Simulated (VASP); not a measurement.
TlCl:

```
Tl Cl
1.0
     3.79363    0.00000    0.00000
     0.00000    3.79363    0.00000
     0.00000    0.00000    3.79363
Tl Cl
1 1
Direct
  0.00000 0.00000 0.00000
  0.50000 0.50000 0.50000
```

Base run:

* Program: VASP 6.6.1
* Functional: LDA
* Potentials or basis: VASP PAW LDA potentials, release 64 (Tl_d, Cl)
* Cutoff: 500 eV
* k mesh: 4 × 4 × 4
* Occupations: gaussian, width 0.01 eV
* Spin: no spin polarisation

Its results: band gap on the k mesh 1.76 eV, direct; pressure -2.3 GPa.

Q: After a change of settings the same cell gave: band gap on the k mesh 1.62 eV, direct; pressure 1.3 GPa. Which change was it?
A. functional from LDA to r2SCAN; potentials or basis from VASP PAW LDA potentials, release 64 (Tl_d, Cl) to VASP PAW PBE potentials, release 64 (Tl_d, Cl); cutoff from 500 eV to 550 eV
B. k mesh from 4 × 4 × 4 to 2 × 2 × 2
C. functional from LDA to PBE; potentials or basis from VASP PAW LDA potentials, release 64 (Tl_d, Cl) to VASP PAW PBE potentials, release 64 (Tl_d, Cl)
D. functional from LDA to PBEsol; potentials or basis from VASP PAW LDA potentials, release 64 (Tl_d, Cl) to VASP PAW PBE potentials, release 64 (Tl_d, Cl)

A: B.

Caveats: some runs use coarse meshes; spin-orbit coupling is left out, which moves the levels of the heavy elements.

Cost: 6 timed runs behind this (inputs of 2 atoms) needed 1.7 s to 2.5 min of wall time each (median 3.7 s), on one MPI rank of Intel Xeon 6975P-C (Granite Rapids). Among them: LDA single point (2 runs), 1.7 to 3.1 s each; PBE single point, 3.6 s; PBEsol single point, 3.8 s; r2SCAN single point, 19 s. Each time covers all that its run computed. The hosts were shared with other jobs.
